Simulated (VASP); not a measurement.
# LaAl2S2 (I4/mmm) in VASP: single point with PBE

Aim: the single point of LaAl2S2 with PBE.

Program: VASP 6.6.1. These are calculated values, not measurements. Logs are shortened: lines on timing, memory, paths and dates and some standing lists are left out, and cuts for length are marked.

**1. The cell of the first run**

The structure is tetragonal, space group I4/mmm (No. 139). Conventional cell: a = 4.506 Å, b = 4.506 Å, c = 11.565 Å, α = 90.00°, β = 90.00°, γ = 90.00°. Within 3.7 Å of Al (site symmetry -4m2) lie 4 S at 2.70 Å and 4 Al at 3.19 Å and 4 La at 3.67 Å. Within 4.6 Å of La (site symmetry 4/mmm) lie 10 S at 3.48 to 4.37 Å and 8 Al at 3.67 Å and 4 La at 4.51 Å. S (site symmetry 4mm) has 4 Al at 2.70 Å and 1 S at 2.82 Å and 4 La at 3.48 Å within 3.6 Å.

**2. Single point, PBE**

POSCAR

```
LaAl2S2
1.0
    0.0000000000      4.5064030000      0.0000000000
    4.5064030000      0.0000000000      0.0000000000
    2.2532010000      2.2532010000     -5.7826220000
Al La S
2 1 2
Direct
    0.7500000000      0.2500000000      0.5000000000
    0.2500000000      0.7500000000      0.5000000000
    0.0000000000      0.0000000000      0.0000000000
    0.3780000000      0.3780000000      0.2440000000
    0.6220000000      0.6220000000      0.7560000000
```

INCAR.step1

```
ALGO = Normal ; EDIFF = 1E-6
ENCUT = 400 ; GGA = PE
GGA_COMPAT = F ; ISIF = 2
ISMEAR = -1 ; LASPH = T
LCHARG = T ; LMAXMIX = 6
LORBIT = 11 ; LREAL = F
LWAVE = F ; NBANDS = 22
NEDOS = 2001 ; NELM = 200
PREC = Accurate ; SIGMA = 0.1
```

KPOINTS.step1

```
k-points
0
Gamma
  8 8 8
```

INCAR.step2

```
ALGO = Normal ; EDIFF = 1E-6
ENCUT = 400 ; GGA = PE
GGA_COMPAT = F ; ICHARG = 11
ISIF = 2 ; ISMEAR = -5
LASPH = T ; LCHARG = F
LMAXMIX = 6 ; LORBIT = 11
LREAL = F ; LWAVE = F
NBANDS = 22 ; NEDOS = 2001
NELM = 200 ; PREC = Accurate
SIGMA = 0.1
```

KPOINTS.step2

```
k-points
0
Gamma
  12 12 12
```

Potentials or basis: VASP PAW PBE potentials, release 64 (Al, La, S).

Command:

```bash
> cat potpaw_PBE.64/Al/POTCAR potpaw_PBE.64/La/POTCAR potpaw_PBE.64/S/POTCAR > POTCAR
> cp INCAR.step1 INCAR
> cp KPOINTS.step1 KPOINTS
> mpirun -np 1 vasp_std > vasp.out
> cp INCAR.step2 INCAR
> cp KPOINTS.step2 KPOINTS
> mpirun -np 1 vasp_std > vasp.out
```

OUTCAR:

```text
EDIFF = 1E-6
   ENCUT = 400
   GGA = PE
   ICHARG = 11
   ISIF = 2
   ISMEAR = -5
   LASPH = T
   LORBIT = 11
   LREAL = F
   NELM = 200
   PREC = Accurate

 ion  position               nearest neighbor table
   1  0.750  0.250  0.500-   4 2.70   5 2.70   4 2.70   5 2.70   2 3.19   2 3.19   2 3.19   2 3.19

   2  0.250  0.750  0.500-   4 2.70   5 2.70   4 2.70   5 2.70   1 3.19   1 3.19   1 3.19   1 3.19

   3  0.000  0.000  0.000-
   4  0.378  0.378  0.244-   1 2.70   2 2.70   2 2.70   1 2.70
   5  0.622  0.622  0.756-   1 2.70   2 2.70   2 2.70   1 2.70

  LATTYP: Found a body centered tetragonal cell.
 ALAT       =     4.5064030000
 C/A-ratio  =     2.5664025166

  Lattice vectors:

 A1 = (  -2.2532010000,   2.2532020000,   5.7826220000)
 A2 = (   2.2532020000,  -2.2532010000,   5.7826220000)
 A3 = (   2.2532010000,   2.2532010000,  -5.7826220000)

Analysis of symmetry for initial positions (statically):
=====================================================================
 Subroutine PRICEL returns:
 Original cell was already a primitive cell.

 Routine SETGRP: Setting up the symmetry group for a
 body centered tetragonal supercell.

 Subroutine GETGRP returns: Found 16 space group operations
 (whereof 16 operations were pure point group operations)
 out of a pool of 16 trial point group operations.

The static configuration has the point symmetry D_4h.

Analysis of symmetry for dynamics (positions and initial velocities):
=====================================================================
 Subroutine PRICEL returns:
 Original cell was already a primitive cell.

 Routine SETGRP: Setting up the symmetry group for a
 body centered tetragonal supercell.

 Subroutine GETGRP returns: Found 16 space group operations
 (whereof 16 operations were pure point group operations)
 out of a pool of 16 trial point group operations.

The dynamic configuration has the point symmetry D_4h.

 Subroutine INISYM returns: Found 16 space group operations
 (whereof 16 operations are pure point group operations),
 and found     1 'primitive' translations

----------------------------------------------------------------------------------------

                                     Primitive cell

  volume of cell :     117.4316

  direct lattice vectors                    reciprocal lattice vectors
     0.000000000  4.506403000  0.000000000     0.000000000  0.221906474  0.086465947
     4.506403000  0.000000000  0.000000000     0.221906474  0.000000000  0.086465947
     2.253201000  2.253201000 -5.782622000     0.000000000  0.000000000 -0.172931933

  length of vectors
     4.506403000  4.506403000  6.602465198     0.238157182  0.238157182  0.172931933

  position of ions in fractional coordinates (direct lattice)
     0.750000000  0.250000000  0.500000000
     0.250000000  0.750000000  0.500000000
     0.000000000  0.000000000  0.000000000
     0.378000000  0.378000000  0.244000000
     0.622000000  0.622000000  0.756000000

  ion indices of the primitive-cell ions
   primitive index   ion index
                 1           1
                 2           2
                 3           3
                 4           4
                 5           5

----------------------------------------------------------------------------------------

 KPOINTS: k-points

Automatic generation of k-mesh.
 Grid dimensions read from file:
 generate k-points for:   12   12   12

 Generating k-lattice:

  Cartesian coordinates                     Fractional coordinates (reciprocal lattice)
     0.000000000  0.018492206  0.007205496     0.083333333  0.000000000  0.000000000
     0.018492206  0.000000000  0.007205496     0.000000000  0.083333333  0.000000000
     0.000000000  0.000000000 -0.014410994     0.000000000  0.000000000  0.083333333

  Length of vectors
     0.019846432  0.019846432  0.014410994

  Shift w.r.t. Gamma in fractional coordinates (k-lattice)
     0.000000000  0.000000000  0.000000000

 TETIRR: Found   4878 inequivalent tetrahedra from    10368

 Subroutine IBZKPT returns following result:
 ===========================================

 Found    163 irreducible k-points:

 Following reciprocal coordinates:
            Coordinates               Weight
  0.000000  0.000000  0.000000      1.000000
  0.083333  0.000000  0.000000      8.000000
  0.166667  0.000000 -0.000000      8.000000
  0.250000  0.000000  0.000000      8.000000
  0.333333  0.000000  0.000000      8.000000
  0.416667  0.000000 -0.000000      8.000000
[... 16 lines left out ...]
  0.500000  0.166667  0.000000     16.000000
 -0.416667  0.166667  0.000000     16.000000
 [... further k-points ...]
   k-points           NKPTS =    163   k-points in BZ     NKDIM =    163   number of bands    NBANDS=     22
   number of dos      NEDOS =   2001   number of ions     NIONS =      5
   total plane-waves  NPLWV =  43200
   dimension x,y,z NGX =    30 NGY =   30 NGZ =   48
   dimension x,y,z NGXF=    60 NGYF=   60 NGZF=   96
   ions per type =               2   1   2
   NGX,Y,Z   is equivalent  to a cutoff of  11.07, 11.07, 12.09 a.u.
   NGXF,Y,Z  is equivalent  to a cutoff of  22.13, 22.13, 24.17 a.u.
 SYSTEM =  unknown system
   PREC   = accura    normal or accurate (medium, high low for compatibility)
   ISTART =      0    job   : 0-new  1-cont  2-samecut
   ICHARG =     11    charge: 1-file 2-atom 10-const
   ISPIN  =      1    spin polarized calculation?
   LNONCOLLINEAR =      F non collinear calculations
   LSORBIT =      F    spin-orbit coupling
   LASPH  =      T    aspherical Exc in radial PAW
   ENCUT  =  400.0 eV  29.40 Ry    5.42 a.u.   7.35  7.35 10.77*2*pi/ulx,y,z
   NELM   =    200;   NELMIN=  2; NELMDL=  0     # of ELM steps
   EDIFF  = 0.1E-05   stopping-criterion for ELM
   LREAL  =      F    real-space projection
   EDIFFG = 0.1E-04   stopping-criterion for IOM
   NSW    =      0    number of steps for IOM
   IBRION =     -1    ionic relax: 0-MD 1-quasi-New 2-CG
   NFREE  =      0    steps in history (QN), initial steepest desc. (CG)
   ISIF   =      2    stress and relaxation
   ISYM   =      2    0-nonsym 1-usesym 2-fastsym
   POTIM  = 0.5000    time-step for ionic-motion
   TEBEG  =    0.0;   TEEND  =   0.0 temperature during run
   PSTRESS=    0.0 pullay stress
   NELECT =      29.0000    total number of electrons
   NUPDOWN=      -1.0000    fix difference up-down
   EMIN   =  10.00;   EMAX   =-10.00  energy-range for DOS
   EFERMI =   0.00;   METHOD = LEGACY
   ISMEAR =    -5;   SIGMA  =   0.10  broadening in eV -4-tet -1-fermi 0-gaus
   EFERMI_NEDOS =   21; number of points for ismear=-14 and -15
   IALGO  =     38    algorithm
   IMIX   =      4    mixing-type and parameters
     AMIX     =   0.40;   BMIX     =  1.00
     AMIX_MAG =   1.60;   BMIX_MAG =  1.00
  volume/ion in A,a.u.               =      23.49       158.49
  Fermi-wavevector in a.u.,A,eV,Ry     =   1.027100  1.940937 14.353242  1.054934
  Thomas-Fermi vector in A             =   2.161027
   LORBIT       =     11    0 simple, 1 ext, 2 COOP (PROOUT), +10 PAW based schemes
   GGA     = PE    functional components
   LHFCALC =     F    Hartree Fock is set to
   AEXX    =    0.0000 exact exchange contribution
   IVDW    =     0    specifies the selected vdW correction
   LEPSILON=     F    determine dielectric tensor
   LRPA    =     F    only Hartree local field effects (RPA)
 non-spin polarized calculation
 Fermi weights with tetrahedron method with Bloechl corrections
  energy-cutoff  :      400.00
  volume of cell :      117.43
 maximum number of plane-waves:      2179
 NGX is ok and might be reduce to    30

 number of electron      28.9999997 magnetization

 Free energy of the ion-electron system (eV)
  ---------------------------------------------------
  ext. energy  EPLUGINS =         0.00000000
  ---------------------------------------------------
  free energy    TOTEN  =       -21.84346429 eV

  energy without entropy =      -21.84346429  energy(sigma->0) =      -21.84346429

 E-fermi :   7.0350     XC(G=0):  -9.5877

 val. band max:        7.0875959532   @ k =   0.5000   0.5000   0.2500
 cond. band min:       6.9648058104   @ k =   0.2500   0.2500   0.0833
 fundamental gap:     -0.1227901427
 Fermi energy:         7.0349567003

 k-point     1 :       0.0000    0.0000    0.0000
  band No.  band energies     occupation
      1     -26.6077      2.00000
      2     -10.2840      2.00000
      3     -10.2437      2.00000
      4     -10.2437      2.00000
      5      -7.4139      2.00000
      6      -6.0534      2.00000
[... 14 lines left out ...]
     21       8.2998      0.00000
     22       8.3002      0.00000

 k-point     2 :       0.0833    0.0000    0.0000
  band No.  band energies     occupation
      1     -26.6073      2.00000
      2     -10.2820      2.00000
      3     -10.2596      2.00000
      4     -10.2425      2.00000
      5      -7.3816      2.00000
      6      -6.0670      2.00000
[... 14 lines left out ...]
     21       8.2809      0.00000
     22       8.2921      0.00000

 k-point     3 :       0.1667    0.0000   -0.0000
  band No.  band energies     occupation
      1     -26.6060      2.00000
      2     -10.3025      2.00000
      3     -10.2760      2.00000
      4     -10.2392      2.00000
      5      -7.2922      2.00000
      6      -6.1057      2.00000
[... 14 lines left out ...]
     21       8.2604      0.00000
     22       8.2803      0.00000
[... 476 lines left out ...]
 k-point    23 :       0.5000    0.1667    0.0000
  band No.  band energies     occupation
      1     -26.5994      2.00000
      2     -10.4414      2.00000
      3     -10.2635      2.00000
      4     -10.2457      2.00000
      5      -6.8926      2.00000
      6      -6.2694      2.00000
[... 14 lines left out ...]
     21       8.2084      0.00000
     22       8.3547      0.00000

 k-point    24 :      -0.4167    0.1667    0.0000
  band No.  band energies     occupation
      1     -26.5998      2.00000
      2     -10.4293      2.00000
      3     -10.2655      2.00000
      4     -10.2461      2.00000
      5      -6.9479      2.00000
      6      -6.2220      2.00000
[... 14 lines left out ...]
     21       8.2072      0.00000
     22       8.3774      0.00000

 [... further k-points ...]
[... 5 lines left out ...]
  --------------------------------------------------------------------------------------
  -------------------------------------------------------------------------------------
  Total       -4.8469238     -4.8469238     -0.4746850     -0.0000000     -0.0000000     -0.0000000
  in kB      -66.1289945    -66.1289945     -6.4763642     -0.0000000     -0.0000006     -0.0000006
  external PRESSURE =     -46.2447844 kB  Pullay stress =       0.0000000 kB

 VOLUME and BASIS-vectors are now :
 -----------------------------------------------------------------------------
  energy-cutoff  :      400.00
  volume of cell :      117.43
      direct lattice vectors                 reciprocal lattice vectors
     0.000000000  4.506403000  0.000000000     0.000000000  0.221906474  0.086465947
     4.506403000  0.000000000  0.000000000     0.221906474  0.000000000  0.086465947
     2.253201000  2.253201000 -5.782622000     0.000000000  0.000000000 -0.172931933

 POSITION                                       TOTAL-FORCE (eV/Angst)
 -----------------------------------------------------------------------------------
      2.25320      4.50640     -2.89131        -0.000000     -0.000000      0.000000
      4.50640      2.25320     -2.89131         0.000000      0.000000      0.000000
      0.00000      0.00000      0.00000         0.000000      0.000000      0.000000
      2.25320      2.25320     -1.41096        -0.000000     -0.000000     -0.301334
      4.50640      4.50640     -4.37166         0.000000      0.000000      0.301334
 -----------------------------------------------------------------------------------
    total drift:                               -0.000000     -0.000000      0.000000

  FREE ENERGIE OF THE ION-ELECTRON SYSTEM (eV)
  ---------------------------------------------------
  free  energy   TOTEN  =       -21.8434642936 eV

  energy  without entropy=      -21.8434642936  energy(sigma->0) =      -21.84346429

 total charge

# of ion       s       p       d       f       tot
--------------------------------------------------
    1        0.505   0.226   0.000   0.000   0.731
    2        0.505   0.226   0.000   0.000   0.731
    3        2.003   5.616   0.624   0.149   8.391
    4        1.400   2.219   0.000   0.000   3.618
    5        1.400   2.219   0.000   0.000   3.618
--------------------------------------------------
tot          5.813  10.504   0.624   0.149  17.089
```

It took 6.7 min on 1 thread of Intel Xeon 8481C, shared host; peak memory 0.44 GiB.

Results:

```yaml
Valence_electrons_inside_the_program's_atomic_spheres: Al 0.73; La 8.39; S 3.62
```

Caveat: spin-orbit coupling is left out, which moves the levels of the heavy elements.
